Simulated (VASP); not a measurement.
# B15N16 (a cell with a defect) in VASP: further runs

B15N16 (a cell with a defect) is run at these levels: PBE; tasks: single point.

All numbers are computed with VASP 6.6.1; they aren't measurements. Logs are shortened: lines on timing, memory, paths and dates and some standing lists are left out, and cuts for length are marked.

**1. The cell of the first run**

The cell holds a defect, 31 atoms: a = 6.277 Å, b = 6.277 Å, c = 6.277 Å, α = 109.47°, β = 109.47°, γ = 109.47°.

**2. Single point, PBE**

INCAR reads:

```
PREC = Accurate ; ENCUT = 520
EDIFF = 1E-6 ; ISMEAR = -1
SIGMA = 0.01 ; LREAL = Auto
LASPH = True ; NELM = 120
ALGO = Normal ; ISIF = 2
LWAVE = False ; LCHARG = False
GGA = PE ; NELECT = 128.0
NBANDS = 84 ; GGA_COMPAT = False
```

KPOINTS reads:

```
regular mesh
0
Gamma
  1 1 1
```

POSCAR reads:

```
B15N16
1.0
   -3.6241103800      3.6241103800     -3.6241103800
    3.6241103800      3.6241103800      3.6241103800
    3.6241103800     -3.6241103800     -3.6241103800
B N
15 16
Direct
    0.1616010382      0.1680153020      0.2488133377
    0.0086479154      0.2479433311      0.7599073183
    0.0043649333      0.4969753432      0.4978378997
   -0.0069854385      0.7491350194      0.2488136137
    0.2488145794      0.0079860978      0.7600466628
    0.2506295076      0.5158307292      0.2488134757
    0.2482265731      0.7553639964     -0.0008004723
    0.4978405211      0.0049779113      0.4984275617
    0.5134334512      0.2494579097      0.2488134757
    0.4891284520      0.4887658802     -0.0101624940
    0.4975543819      0.7368493837      0.7377199422
    0.7482654267     -0.0074587960      0.2488136137
    0.7553406803      0.2479510572     -0.0002108104
    0.7375812875      0.4967530818      0.7375807356
    0.7481044217      0.7477419879      0.5077895834
   -0.0267196608     -0.0260770203      0.2488136137
    0.0100209420      0.2702623257      0.0182288874
   -0.0008186837      0.4984111439      0.7490246475
   -0.0003719534      0.7479042346      0.5054949513
    0.2708293614      0.0089503345      0.0163685688
    0.2464062643      0.2458424017      0.7707680526
    0.2406058063      0.5008469141      0.4793983400
    0.2483196994      0.7594153355      0.2488136137
    0.4989704535     -0.0017998900      0.7486027509
    0.5032741304      0.2413953794      0.4812586586
    0.5050556711      0.5052947642      0.2488134757
    0.4912055134      0.7420172727     -0.0083586030
    0.7483775922     -0.0008105437      0.5059858304
    0.7585307046      0.2478673125      0.2488134757
    0.7429466042      0.4912228970     -0.0078677239
    0.7244517205      0.7238878580      0.7268593458
```

Potentials or basis: VASP PAW PBE potentials, release 64 (B, N).

On the command line:

```console
> cat potpaw_PBE.64/B/POTCAR potpaw_PBE.64/N/POTCAR > POTCAR
> mpirun -np 1 vasp_gam > vasp.out
```

OUTCAR:

```text
PREC = Accurate
   ENCUT = 520
   EDIFF = 1E-6
   ISMEAR = -1
   LREAL = Auto
   LASPH = True
   NELM = 120
   ISIF = 2
   GGA = PE
   NELECT = 128.0

 ion  position               nearest neighbor table
   1  0.162  0.168  0.249-  16 1.39  17 1.88  22 1.88  20 1.94  25 1.94   6 2.07   9 2.09
   2  0.009  0.248  0.760-  21 1.48  17 1.58  28 1.60  18 1.62
   3  0.004  0.497  0.498-  22 1.52  29 1.56  19 1.57  18 1.58
   4  0.993  0.749  0.249-  16 1.46  23 1.58  19 1.60  30 1.60
   5  0.249  0.008  0.760-  21 1.48  20 1.57  19 1.60  24 1.62
   6  0.251  0.516  0.249-  17 1.50  22 1.50  23 1.53  26 1.62   1 2.07
   7  0.248  0.755  0.999-  20 1.51  23 1.56  27 1.57  18 1.58
   8  0.498  0.005  0.498-  25 1.51  23 1.56  28 1.57  24 1.58
   9  0.513  0.249  0.249-  20 1.50  25 1.50  29 1.54  26 1.62   1 2.09
  10  0.489  0.489  0.990-  21 1.48  26 1.56  27 1.58  30 1.58
  11  0.498  0.737  0.738-  31 1.48  22 1.58  27 1.60  24 1.62
  12  0.748  0.993  0.249-  16 1.46  29 1.58  27 1.60  28 1.60
  13  0.755  0.248  1.000-  17 1.52  29 1.56  30 1.57  24 1.58
  14  0.738  0.497  0.738-  31 1.48  25 1.57  30 1.60  18 1.62
  15  0.748  0.748  0.508-  31 1.48  26 1.56  28 1.58  19 1.58
  16  0.973  0.974  0.249-   1 1.39  12 1.46   4 1.46
  17  0.010  0.270  0.018-   6 1.50  13 1.52   2 1.58   1 1.88
  18  0.999  0.498  0.749-   7 1.58   3 1.58  14 1.62   2 1.62
  19  1.000  0.748  0.505-   3 1.57  15 1.58   5 1.60   4 1.60
  20  0.271  0.009  0.016-   9 1.50   7 1.51   5 1.57   1 1.94
  21  0.246  0.246  0.771-   2 1.48   5 1.48  10 1.48
  22  0.241  0.501  0.479-   6 1.50   3 1.52  11 1.58   1 1.88
  23  0.248  0.759  0.249-   6 1.53   8 1.56   7 1.56   4 1.58
  24  0.499  0.998  0.749-   8 1.58  13 1.58   5 1.62  11 1.62
  25  0.503  0.241  0.481-   9 1.50   8 1.51  14 1.57   1 1.94
  26  0.505  0.505  0.249-  10 1.56  15 1.56   6 1.62   9 1.62
  27  0.491  0.742  0.992-   7 1.57  10 1.58  11 1.60  12 1.60
  28  0.748  0.999  0.506-   8 1.57  15 1.58   2 1.60  12 1.60
  29  0.759  0.248  0.249-   9 1.54  13 1.56   3 1.56  12 1.58
  30  0.743  0.491  0.992-  13 1.57  10 1.58  14 1.60   4 1.60
  31  0.724  0.724  0.727-  11 1.48  14 1.48  15 1.48

  LATTYP: Found a body centered cubic cell.
 ALAT       =     7.2482207600

  Lattice vectors:

 A1 = (  -3.6241103800,   3.6241103800,  -3.6241103800)
 A2 = (   3.6241103800,   3.6241103800,   3.6241103800)
 A3 = (   3.6241103800,  -3.6241103800,  -3.6241103800)

Analysis of symmetry for initial positions (statically):
=====================================================================
 Subroutine PRICEL returns:
 Original cell was already a primitive cell.

 Routine SETGRP: Setting up the symmetry group for a
 body centered cubic supercell.

 Subroutine GETGRP returns: Found  2 space group operations
 (whereof  1 operations were pure point group operations)
 out of a pool of 48 trial point group operations.

The static configuration has the point symmetry C_1 .
 The point group associated with its full space group is C_1h.

Analysis of symmetry for dynamics (positions and initial velocities):
=====================================================================
 Subroutine PRICEL returns:
 Original cell was already a primitive cell.

 Routine SETGRP: Setting up the symmetry group for a
 body centered cubic supercell.

 Subroutine GETGRP returns: Found  2 space group operations
 (whereof  1 operations were pure point group operations)
 out of a pool of 48 trial point group operations.

The dynamic configuration has the point symmetry C_1 .
 The point group associated with its full space group is C_1h.

 Subroutine INISYM returns: Found  2 space group operations
 (whereof  1 operations are pure point group operations),
 and found     1 'primitive' translations

----------------------------------------------------------------------------------------

                                     Primitive cell

  volume of cell :     190.3988

  direct lattice vectors                    reciprocal lattice vectors
    -3.624110380  3.624110380 -3.624110380     0.000000000  0.137964893 -0.137964893
     3.624110380  3.624110380  3.624110380     0.137964893  0.137964893  0.000000000
     3.624110380 -3.624110380 -3.624110380     0.137964893  0.000000000 -0.137964893

  length of vectors
     6.277143310  6.277143310  6.277143310     0.195111823  0.195111823  0.195111823

  position of ions in fractional coordinates (direct lattice)
     0.161601038  0.168015302  0.248813338
     0.008647915  0.247943331  0.759907318
     0.004364933  0.496975343  0.497837900
     0.993014561  0.749135019  0.248813614
     0.248814579  0.007986098  0.760046663
     0.250629508  0.515830729  0.248813476
[... 23 lines left out ...]
     0.742946604  0.491222897  0.992132276
     0.724451720  0.723887858  0.726859346

  ion indices of the primitive-cell ions
   primitive index   ion index
                 1           1
                 2           2
                 3           3
                 4           4
                 5           5
                 6           6
[... 23 lines left out ...]
                30          30
                31          31

----------------------------------------------------------------------------------------

 KPOINTS: regular mesh

Automatic generation of k-mesh.
 Grid dimensions read from file:
 generate k-points for:    1    1    1

 Generating k-lattice:

  Cartesian coordinates                     Fractional coordinates (reciprocal lattice)
     0.000000000  0.137964893 -0.137964893     1.000000000  0.000000000  0.000000000
     0.137964893  0.137964893  0.000000000     0.000000000  1.000000000  0.000000000
     0.137964893  0.000000000 -0.137964893     0.000000000  0.000000000  1.000000000

  Length of vectors
     0.195111823  0.195111823  0.195111823

  Shift w.r.t. Gamma in fractional coordinates (k-lattice)
     0.000000000  0.000000000  0.000000000

 Subroutine IBZKPT returns following result:
 ===========================================

 Found      1 irreducible k-points:

 Following reciprocal coordinates:
            Coordinates               Weight
  0.000000  0.000000  0.000000      1.000000
   k-points           NKPTS =      1   k-points in BZ     NKDIM =      1   number of bands    NBANDS=     84
   number of dos      NEDOS =    301   number of ions     NIONS =     31
   total plane-waves  NPLWV = 110592
   dimension x,y,z NGX =    48 NGY =   48 NGZ =   48
   dimension x,y,z NGXF=    96 NGYF=   96 NGZF=   96
   ions per type =              15  16
   NGX,Y,Z   is equivalent  to a cutoff of  12.71, 12.71, 12.71 a.u.
   NGXF,Y,Z  is equivalent  to a cutoff of  25.42, 25.42, 25.42 a.u.
 SYSTEM =  unknown system
   PREC   = accura    normal or accurate (medium, high low for compatibility)
   ISTART =      0    job   : 0-new  1-cont  2-samecut
   ICHARG =      2    charge: 1-file 2-atom 10-const
   ISPIN  =      1    spin polarized calculation?
   LNONCOLLINEAR =      F non collinear calculations
   LSORBIT =      F    spin-orbit coupling
   LASPH  =      T    aspherical Exc in radial PAW
   ENCUT  =  520.0 eV  38.22 Ry    6.18 a.u.  11.67 11.67 11.67*2*pi/ulx,y,z
   NELM   =    120;   NELMIN=  2; NELMDL= -5     # of ELM steps
   EDIFF  = 0.1E-05   stopping-criterion for ELM
   LREAL  =      T    real-space projection
   EDIFFG = 0.1E-04   stopping-criterion for IOM
   NSW    =      0    number of steps for IOM
   IBRION =     -1    ionic relax: 0-MD 1-quasi-New 2-CG
   NFREE  =      0    steps in history (QN), initial steepest desc. (CG)
   ISIF   =      2    stress and relaxation
   ISYM   =      2    0-nonsym 1-usesym 2-fastsym
   POTIM  = 0.5000    time-step for ionic-motion
   TEBEG  =    0.0;   TEEND  =   0.0 temperature during run
   PSTRESS=    0.0 pullay stress
   NELECT =     128.0000    total number of electrons
   NUPDOWN=      -1.0000    fix difference up-down
   EMIN   =  10.00;   EMAX   =-10.00  energy-range for DOS
   EFERMI =   0.00;   METHOD = LEGACY
   ISMEAR =    -1;   SIGMA  =   0.01  broadening in eV -4-tet -1-fermi 0-gaus
   EFERMI_NEDOS =   21; number of points for ismear=-14 and -15
   IALGO  =     38    algorithm
   IMIX   =      4    mixing-type and parameters
     AMIX     =   0.40;   BMIX     =  1.00
     AMIX_MAG =   1.60;   BMIX_MAG =  1.00
  volume/ion in A,a.u.               =       6.14        41.45
  Fermi-wavevector in a.u.,A,eV,Ry     =   1.434135  2.710122 27.983695  2.056744
  Thomas-Fermi vector in A             =   2.553577
   LORBIT       =      0    0 simple, 1 ext, 2 COOP (PROOUT), +10 PAW based schemes
   GGA     = PE    functional components
[... 5 lines left out ...]
 non-spin polarized calculation
  energy-cutoff  :      520.00
  volume of cell :      190.40
 maximum number of plane-waves:      2545
 NGX is ok and might be reduce to    48
   NGX = 23   NGY = 23   NGZ = 23

 number of electron     128.0000014 magnetization

 Free energy of the ion-electron system (eV)
  ---------------------------------------------------
  ext. energy  EPLUGINS =         0.00000000
  ---------------------------------------------------
  free energy    TOTEN  =      -234.66123527 eV

  energy without entropy =     -234.66123527  energy(sigma->0) =     -234.66123527

 E-fermi :   8.8300     XC(G=0): -12.7152

 val. band max:        8.5718714800   @ k =   0.0000   0.0000   0.0000
 cond. band min:      10.6832317619   @ k =   0.0000   0.0000   0.0000
 fundamental gap:      2.1113602819
 Fermi energy:         8.8300242225

 k-point     1 :       0.0000    0.0000    0.0000
  band No.  band energies     occupation
      1     -13.2739      2.00000
      2     -10.2378      2.00000
      3     -10.0295      2.00000
      4      -9.8755      2.00000
      5      -9.8291      2.00000
      6      -9.7694      2.00000
[... 68 lines left out ...]
     75      16.0317      0.00000
     76      16.0875      0.00000
 [bands above 76 left out]

------------------------ aborting loop because EDIFF is reached ----------------------------------------

  FORCE on cell =-STRESS in cart. coord.  units (eV):
  Direction    XX          YY          ZZ          XY          YZ          ZX
  --------------------------------------------------------------------------------------
  -------------------------------------------------------------------------------------
  Total       40.1771070     55.7789794     40.1771070     -0.3222623     -0.3222627      0.7603027
  in kB      338.0842998    469.3717041    338.0842998     -2.7117889     -2.7117916      6.3978326
  external PRESSURE =     381.8467679 kB  Pullay stress =       0.0000000 kB

 VOLUME and BASIS-vectors are now :
 -----------------------------------------------------------------------------
  energy-cutoff  :      520.00
  volume of cell :      190.40
      direct lattice vectors                 reciprocal lattice vectors
    -3.624110380  3.624110380 -3.624110380     0.000000000  0.137964893 -0.137964893
     3.624110380  3.624110380  3.624110380     0.137964893  0.137964893  0.000000000
     3.624110380 -3.624110380 -3.624110380     0.137964893  0.000000000 -0.137964893

 POSITION                                       TOTAL-FORCE (eV/Angst)
 -----------------------------------------------------------------------------------
      0.92497      0.29284     -0.87848        -0.021740      0.028087     -0.021740
      3.62122     -1.82407     -1.88676         0.004828     -0.010105      0.022343
      3.58949      0.01269     -0.01895         0.010030     -0.010501     -0.001557
      0.01788      5.41201     -1.78557        -0.018095     -0.009235     -0.018095
      1.88170     -1.82382     -3.62728        -0.027399     -0.006937      0.000950
      1.86285      1.87601      0.05939        -0.012167      0.013517     -0.012167
[... 23 lines left out ...]
      2.68332      0.87717     -4.50787        -0.001098      0.001453      0.002297
      2.63217      2.61472     -2.63626         0.005537      0.009108     -0.005622
 -----------------------------------------------------------------------------------
    total drift:                               -0.012512      0.000875      0.009930

  FREE ENERGIE OF THE ION-ELECTRON SYSTEM (eV)
  ---------------------------------------------------
  free  energy   TOTEN  =      -234.6612352655 eV

  energy  without entropy=     -234.6612352655  energy(sigma->0) =     -234.66123527
```

Wall time 23 s (1 thread of AMD EPYC 9R45 (Zen 5), shared host); peak memory 0.28 GiB.

Results:

```yaml
Free_energy: -234.6612 eV
Largest_force: 0.042 eV/Å
```

Forces in eV/Å, atoms in the order of the input:
```
B   -0.022  0.028 -0.022
B    0.005 -0.010  0.022
B    0.010 -0.011 -0.002
B   -0.018 -0.009 -0.018
B   -0.027 -0.007  0.001
B   -0.012  0.014 -0.012
B   -0.010 -0.014 -0.003
B   -0.003 -0.014 -0.010
B    0.011  0.025  0.011
B   -0.002  0.026  0.001
B    0.022 -0.010  0.005
B    0.014 -0.014  0.014
B   -0.002 -0.011  0.010
B    0.001 -0.007 -0.027
B    0.001  0.026 -0.002
N    0.010  0.021  0.010
N   -0.015 -0.002  0.007
N   -0.001 -0.009  0.002
N    0.002  0.001 -0.001
N    0.011 -0.010  0.013
N   -0.006  0.009  0.006
N    0.007 -0.002 -0.015
N    0.003 -0.001  0.003
N    0.002 -0.009 -0.001
N    0.013 -0.010  0.011
N   -0.001 -0.013 -0.001
N    0.001  0.003  0.001
N    0.001  0.003  0.001
N   -0.002 -0.005 -0.002
N   -0.001  0.001  0.002
N    0.006  0.009 -0.006
```

Caveat: the k points lie up to 1.23 Å⁻¹ apart; the cell carries a net charge on a neutralising background, which shifts energy and pressure; the cell is charged against a uniform background, so pressure and absolute levels hang on convention.

(Part 1 of 2 ends here.)
